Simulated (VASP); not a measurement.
## NaI: vibrations by perturbation theory with PBEsol

The system is NaI.

```
Na I
1.0
     0.00000    2.83328    2.83328
     2.83328    0.00000    2.83328
     2.83328    2.83328    0.00000
Na I
1 1
Direct
  0.00000 0.00000 0.00000
  0.50000 0.50000 0.50000
```

```
Program                : VASP 6.6.1
Task                   : vibrations by perturbation theory
Functional             : PBEsol
Potentials or basis    : VASP PAW PBE potentials, release 64 (Na_pv, I)
Cutoff                 : 500 eV
k mesh                 : 8 × 8 × 8
Occupations            : gaussian, width 0.01 eV
Spin                   : no spin polarisation
Dipole correction      : no
Further INCAR settings : ALGO = Normal; EDIFF = 1e-08; NBANDS = 14; IBRION = 8; NSW = 1
```

```
Electronic dielectric tensor (diagonal)                 : 4.28
Born charges (mean of the diagonal)                     : Na +0.98; I -0.98 e
Highest phonon frequency at Γ, LO-TO splitting left out : 249 cm⁻¹
```

Phonon frequencies in cm⁻¹ (negative: imaginary):
| q point | frequencies |
| --- | --- |
| (0.000, 0.000, 0.000) | 0 0 0 249 249 249 |

Electronic dielectric tensor:
```
4.28 0.00 0.00
0.00 4.28 0.00
0.00 0.00 4.28
```

Born effective charge tensors (e):
atom 1, Na
```
0.98 0.00 0.00
0.00 0.98 0.00
0.00 0.00 0.98
```
atom 2, I
```
-0.98  0.00  0.00
 0.00 -0.98  0.00
 0.00  0.00 -0.98
```

It took 6.3 min on 1 thread of Intel(R) Xeon(R) Platinum 8259CL CPU @ 2.50GHz (Skylake/Cascade Lake), on a shared host, peak memory 0.25 GiB.

Caveat: the cell stands under pressure or tension, which shifts response properties.
